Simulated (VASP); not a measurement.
# Ge (R-3m) in VASP: single point with PBEsol

Aim: the single point of Ge with PBEsol.

Program: VASP 6.6.1. These are calculated values, not measurements. Logs are shortened: lines on timing, memory, paths and dates and some standing lists are left out, and cuts for length are marked.

## Step 1: The cell of the first run

Symmetry: R-3m, No. 166, trigonal system. Conventional cell: a = 4.001 Å, b = 4.001 Å, c = 10.027 Å, α = 90.00°, β = 90.00°, γ = 120.00°. Ge (site symmetry 3m) has 4 Ge at 2.46 to 2.49 Å within 3.3 Å.

## Step 2: Single point, PBEsol

INCAR reads:

```
PREC     = Accurate       # precision mode
ENCUT    = 500            # plane-wave cutoff, eV
EDIFF    = 1E-6           # SCF threshold, eV
ISMEAR   = 0              # smearing method
SIGMA    = 0.01           # smearing width, eV
LREAL    = False          # projectors in reciprocal space
LASPH    = True           # aspherical terms in the spheres
NELM     = 120            # most SCF steps
ALGO     = Normal         # electronic algorithm
ISIF     = 2              # what is computed and relaxed
LWAVE    = False          # write WAVECAR
LCHARG   = True           # write CHGCAR
GGA      = PS             # functional
LELF     = True           # ELF
LVHAR    = True         
NBANDS   = 21             # bands
GGA_COMPAT= False
```

KPOINTS reads:

```
Automatic mesh
0
Gamma
  12 12 12
```

POSCAR reads:

```
Ge
1.0
    0.0434953795      2.8728750089      2.8728750089
    2.8728750089      0.0434953795      2.8728750089
    2.8728750089      2.8728750089      0.0434953795
Ge
2
Direct
    0.0009692299      0.0009692299      0.0009692299
    0.2490307701      0.2490307701      0.2490307701
```

Potentials or basis: VASP PAW PBE potentials, release 64 (Ge_d).

Launch:

```sh
$ cat potpaw_PBE.64/Ge_d/POTCAR > POTCAR
$ mpirun -np 1 vasp_std > vasp.out
```

OUTCAR:

```text
PREC = Accurate
   ENCUT = 500
   EDIFF = 1E-6
   ISMEAR = 0
   LREAL = False
   LASPH = True
   NELM = 120
   ISIF = 2
   GGA = PS

 ion  position               nearest neighbor table
   1  0.001  0.001  0.001-   2 2.46   2 2.46   2 2.46   2 2.49
   2  0.249  0.249  0.249-   1 2.46   1 2.46   1 2.46   1 2.49

  LATTYP: Found a trigonal (rhomboedric) cell.
 ALAT       =     4.0630916162
 COS(alpha) =     0.5150809846

  Lattice vectors:

 A1 = (   0.0434953795,   2.8728750089,   2.8728750089)
 A2 = (   2.8728750089,   0.0434953795,   2.8728750089)
 A3 = (   2.8728750089,   2.8728750089,   0.0434953795)

Analysis of symmetry for initial positions (statically):
=====================================================================
 Subroutine PRICEL returns:
 Original cell was already a primitive cell.

 Routine SETGRP: Setting up the symmetry group for a
 trigonal (rhombohedral) supercell.

 Subroutine GETGRP returns: Found 12 space group operations
 (whereof  6 operations were pure point group operations)
 out of a pool of 12 trial point group operations.

The static configuration has the point symmetry C_3v.
 The point group associated with its full space group is D_3d.

Analysis of symmetry for dynamics (positions and initial velocities):
=====================================================================
 Subroutine PRICEL returns:
 Original cell was already a primitive cell.

 Routine SETGRP: Setting up the symmetry group for a
 trigonal (rhombohedral) supercell.

 Subroutine GETGRP returns: Found 12 space group operations
 (whereof  6 operations were pure point group operations)
 out of a pool of 12 trial point group operations.

The dynamic configuration has the point symmetry C_3v.
 The point group associated with its full space group is D_3d.

 Subroutine INISYM returns: Found 12 space group operations
 (whereof  6 operations are pure point group operations),
 and found     1 'primitive' translations

----------------------------------------------------------------------------------------

                                     Primitive cell

  volume of cell :      46.3452

  direct lattice vectors                    reciprocal lattice vectors
     0.043495380  2.872875009  2.872875009    -0.178044884  0.175389484  0.175389484
     2.872875009  0.043495380  2.872875009     0.175389484 -0.178044884  0.175389484
     2.872875009  2.872875009  0.043495380     0.175389484  0.175389484 -0.178044884

  length of vectors
     4.063091616  4.063091616  4.063091616     0.305324291  0.305324291  0.305324291

  position of ions in fractional coordinates (direct lattice)
     0.000969230  0.000969230  0.000969230
     0.249030770  0.249030770  0.249030770

  ion indices of the primitive-cell ions
   primitive index   ion index
                 1           1
                 2           2

----------------------------------------------------------------------------------------

 KPOINTS: Automatic mesh

Automatic generation of k-mesh.
 Grid dimensions read from file:
 generate k-points for:   12   12   12

 Generating k-lattice:

  Cartesian coordinates                     Fractional coordinates (reciprocal lattice)
    -0.014837074  0.014615790  0.014615790     0.083333333  0.000000000 -0.000000000
     0.014615790 -0.014837074  0.014615790     0.000000000  0.083333333 -0.000000000
     0.014615790  0.014615790 -0.014837074     0.000000000  0.000000000  0.083333333

  Length of vectors
     0.025443691  0.025443691  0.025443691

  Shift w.r.t. Gamma in fractional coordinates (k-lattice)
     0.000000000  0.000000000  0.000000000

 Subroutine IBZKPT returns following result:
 ===========================================

 Found    189 irreducible k-points:

 Following reciprocal coordinates:
            Coordinates               Weight
  0.000000  0.000000  0.000000      1.000000
  0.083333 -0.000000 -0.000000      6.000000
  0.166667 -0.000000 -0.000000      6.000000
  0.250000  0.000000 -0.000000      6.000000
  0.333333  0.000000  0.000000      6.000000
  0.416667  0.000000 -0.000000      6.000000
[... 16 lines left out ...]
  0.500000  0.166667 -0.000000     12.000000
 -0.416667  0.166667 -0.000000     12.000000
 [... further k-points ...]
   k-points           NKPTS =    189   k-points in BZ     NKDIM =    189   number of bands    NBANDS=     21
   number of dos      NEDOS =    301   number of ions     NIONS =      2
   total plane-waves  NPLWV =  27000
   dimension x,y,z NGX =    30 NGY =   30 NGZ =   30
   dimension x,y,z NGXF=    60 NGYF=   60 NGZF=   60
   ions per type =               2
   NGX,Y,Z   is equivalent  to a cutoff of  12.27, 12.27, 12.27 a.u.
   NGXF,Y,Z  is equivalent  to a cutoff of  24.55, 24.55, 24.55 a.u.
 SYSTEM =  unknown system
   PREC   = accura    normal or accurate (medium, high low for compatibility)
   ISTART =      0    job   : 0-new  1-cont  2-samecut
   ICHARG =      2    charge: 1-file 2-atom 10-const
   ISPIN  =      1    spin polarized calculation?
   LNONCOLLINEAR =      F non collinear calculations
   LSORBIT =      F    spin-orbit coupling
   LASPH  =      T    aspherical Exc in radial PAW
   ENCUT  =  500.0 eV  36.75 Ry    6.06 a.u.   7.41  7.41  7.41*2*pi/ulx,y,z
   NELM   =    120;   NELMIN=  2; NELMDL= -5     # of ELM steps
   EDIFF  = 0.1E-05   stopping-criterion for ELM
   LREAL  =      F    real-space projection
   EDIFFG = 0.1E-04   stopping-criterion for IOM
   NSW    =      0    number of steps for IOM
   IBRION =     -1    ionic relax: 0-MD 1-quasi-New 2-CG
   NFREE  =      0    steps in history (QN), initial steepest desc. (CG)
   ISIF   =      2    stress and relaxation
   ISYM   =      2    0-nonsym 1-usesym 2-fastsym
   POTIM  = 0.5000    time-step for ionic-motion
   TEBEG  =    0.0;   TEEND  =   0.0 temperature during run
   PSTRESS=    0.0 pullay stress
   NELECT =      28.0000    total number of electrons
   NUPDOWN=      -1.0000    fix difference up-down
   EMIN   =  10.00;   EMAX   =-10.00  energy-range for DOS
   EFERMI =   0.00;   METHOD = LEGACY
   ISMEAR =     0;   SIGMA  =   0.01  broadening in eV -4-tet -1-fermi 0-gaus
   EFERMI_NEDOS =   21; number of points for ismear=-14 and -15
   IALGO  =     38    algorithm
   IMIX   =      4    mixing-type and parameters
     AMIX     =   0.40;   BMIX     =  1.00
     AMIX_MAG =   1.60;   BMIX_MAG =  1.00
  volume/ion in A,a.u.               =      23.17       156.38
  Fermi-wavevector in a.u.,A,eV,Ry     =   1.383968  2.615320 26.060155  1.915367
  Thomas-Fermi vector in A             =   2.508516
   LORBIT       =      0    0 simple, 1 ext, 2 COOP (PROOUT), +10 PAW based schemes
   GGA     = PS    functional components
   LHFCALC =     F    Hartree Fock is set to
   AEXX    =    0.0000 exact exchange contribution
   IVDW    =     0    specifies the selected vdW correction
   LEPSILON=     F    determine dielectric tensor
   LRPA    =     F    only Hartree local field effects (RPA)
 non-spin polarized calculation
 Gauss-broadening in eV      SIGMA  =   0.01
  energy-cutoff  :      500.00
  volume of cell :       46.35
 maximum number of plane-waves:      1204
 NGX is ok and might be reduce to    30

 number of electron      28.0000005 magnetization

 Free energy of the ion-electron system (eV)
  ---------------------------------------------------
  ext. energy  EPLUGINS =         0.00000000
  ---------------------------------------------------
  free energy    TOTEN  =        -9.86565512 eV

  energy without entropy =       -9.86564619  energy(sigma->0) =       -9.86565065

 E-fermi :   4.6075     XC(G=0): -10.0194

 val. band max:        4.5498503724   @ k =   0.0833   0.0833   0.0833
 cond. band min:       4.6105521876   @ k =   0.5000   0.0000  -0.0000
 fundamental gap:      0.0607018152
 Fermi energy:         4.6075064857

 k-point     1 :       0.0000    0.0000    0.0000
  band No.  band energies     occupation
      1     -20.0995      2.00000
      2     -20.0995      2.00000
      3     -20.0833      2.00000
      4     -20.0592      2.00000
      5     -20.0592      2.00000
      6     -19.8725      2.00000
[... 13 lines left out ...]
     20      14.0579      0.00000
     21      14.0579      0.00000

 k-point     2 :       0.0833   -0.0000   -0.0000
  band No.  band energies     occupation
      1     -20.1029      2.00000
      2     -20.0990      2.00000
      3     -20.0878      2.00000
      4     -20.0541      2.00000
      5     -20.0529      2.00000
      6     -19.8757      2.00000
[... 13 lines left out ...]
     20      13.4242      0.00000
     21      13.4952      0.00000

 k-point     3 :       0.1667   -0.0000   -0.0000
  band No.  band energies     occupation
      1     -20.1090      2.00000
      2     -20.1007      2.00000
      3     -20.0907      2.00000
      4     -20.0429      2.00000
      5     -20.0416      2.00000
      6     -19.8822      2.00000
[... 13 lines left out ...]
     20      12.8169      0.00000
     21      12.9680      0.00000

 k-point     4 :       0.2500    0.0000   -0.0000
  band No.  band energies     occupation
      1     -20.1141      2.00000
      2     -20.1058      2.00000
      3     -20.0871      2.00000
      4     -20.0318      2.00000
      5     -20.0312      2.00000
      6     -19.8877      2.00000
[... 13 lines left out ...]
     20      12.7527      0.00000
     21      12.9946      0.00000

 k-point     5 :       0.3333    0.0000    0.0000
  band No.  band energies     occupation
      1     -20.1172      2.00000
      2     -20.1094      2.00000
      3     -20.0822      2.00000
      4     -20.0256      2.00000
      5     -20.0221      2.00000
      6     -19.8923      2.00000
[... 13 lines left out ...]
     20      13.3691      0.00000
     21      13.6787      0.00000
[... 382 lines left out ...]
     20      14.1811      0.00000
     21      14.7713      0.00000

 k-point    22 :       0.4167    0.1667    0.0000
  band No.  band energies     occupation
      1     -20.1307      2.00000
      2     -20.1135      2.00000
      3     -20.0718      2.00000
      4     -20.0158      2.00000
      5     -19.9935      2.00000
      6     -19.9354      2.00000
[... 13 lines left out ...]
     20      14.5236      0.00000
     21      15.6420      0.00000

 k-point    23 :       0.5000    0.1667   -0.0000
  band No.  band energies     occupation
      1     -20.1337      2.00000
      2     -20.1169      2.00000
      3     -20.0614      2.00000
      4     -20.0078      2.00000
      5     -19.9956      2.00000
      6     -19.9293      2.00000
[... 13 lines left out ...]
     20      15.2300      0.00000
     21      15.7558      0.00000

 k-point    24 :      -0.4167    0.1667   -0.0000
  band No.  band energies     occupation
      1     -20.1333      2.00000
      2     -20.1191      2.00000
      3     -20.0563      2.00000
      4     -20.0055      2.00000
      5     -20.0000      2.00000
      6     -19.9168      2.00000
[... 13 lines left out ...]
     20      14.1331      0.00000
     21      14.8299      0.00000

 [... further k-points ...]

------------------------ aborting loop because EDIFF is reached ----------------------------------------

  FORCE on cell =-STRESS in cart. coord.  units (eV):
  Direction    XX          YY          ZZ          XY          YZ          ZX
  --------------------------------------------------------------------------------------
  -------------------------------------------------------------------------------------
  Total       -0.3580234     -0.3580234     -0.3580234     -0.2551817     -0.2551817     -0.2551817
  in kB      -12.3770624    -12.3770624    -12.3770624     -8.8217693     -8.8217693     -8.8217693
  external PRESSURE =     -12.3770624 kB  Pullay stress =       0.0000000 kB

 VOLUME and BASIS-vectors are now :
 -----------------------------------------------------------------------------
  energy-cutoff  :      500.00
  volume of cell :       46.35
      direct lattice vectors                 reciprocal lattice vectors
     0.043495380  2.872875009  2.872875009    -0.178044884  0.175389484  0.175389484
     2.872875009  0.043495380  2.872875009     0.175389484 -0.178044884  0.175389484
     2.872875009  2.872875009  0.043495380     0.175389484  0.175389484 -0.178044884

 POSITION                                       TOTAL-FORCE (eV/Angst)
 -----------------------------------------------------------------------------------
      0.00561      0.00561      0.00561        -0.004100     -0.004100     -0.004100
      1.44170      1.44170      1.44170         0.004100      0.004100      0.004100
 -----------------------------------------------------------------------------------
    total drift:                               -0.000000     -0.000000     -0.000000

  FREE ENERGIE OF THE ION-ELECTRON SYSTEM (eV)
  ---------------------------------------------------
  free  energy   TOTEN  =        -9.8656551182 eV

  energy  without entropy=       -9.8656461910  energy(sigma->0) =       -9.86565065
```

Run time: 2.3 min. Hardware: 1 thread of Intel Xeon 8481C, shared host; peak memory 0.26 GiB.

What came out:

- Free energy: -9.8657 eV
- Pressure: -1.2 GPa
- Largest force: 0.007 eV/Å
- Band gap on the k mesh: zero (bands 14 and 15 overlap by 0.09 eV)

Forces in eV/Å, atoms in the order of the input:
```
Ge  -0.004 -0.004 -0.004
Ge   0.004  0.004  0.004
```

Levels at points of the mesh, in eV from the Fermi level:
```csv
k point,band 10,band 11,band 12,band 13,band 14,band 15,band 16,band 17,band 18,band 19
"(0.00, 0.00, 0.00)",-24.46,-12.59,-0.21,-0.10,0.10,0.10,2.43,2.63,2.63,6.20
"(0.50, 0.00, 0.00)",-24.43,-10.51,-7.48,-1.43,-1.33,0.00,3.66,3.74,6.94,10.21
"(0.50, 0.50, 0.00)",-24.41,-8.82,-8.75,-3.06,-2.89,0.61,0.84,9.27,9.32,11.30
"(0.50, 0.50, 0.50)",-24.42,-10.66,-7.51,-1.22,-1.22,0.31,3.83,3.83,7.12,10.21
```

Caveat: semilocal functionals underestimate gaps, and a narrow one can read as zero; the PAW data sets were made with another functional, which shifts forces and pressure a little.

The gap in the log of VASP goes by the Fermi energy; the results here count the filled bands.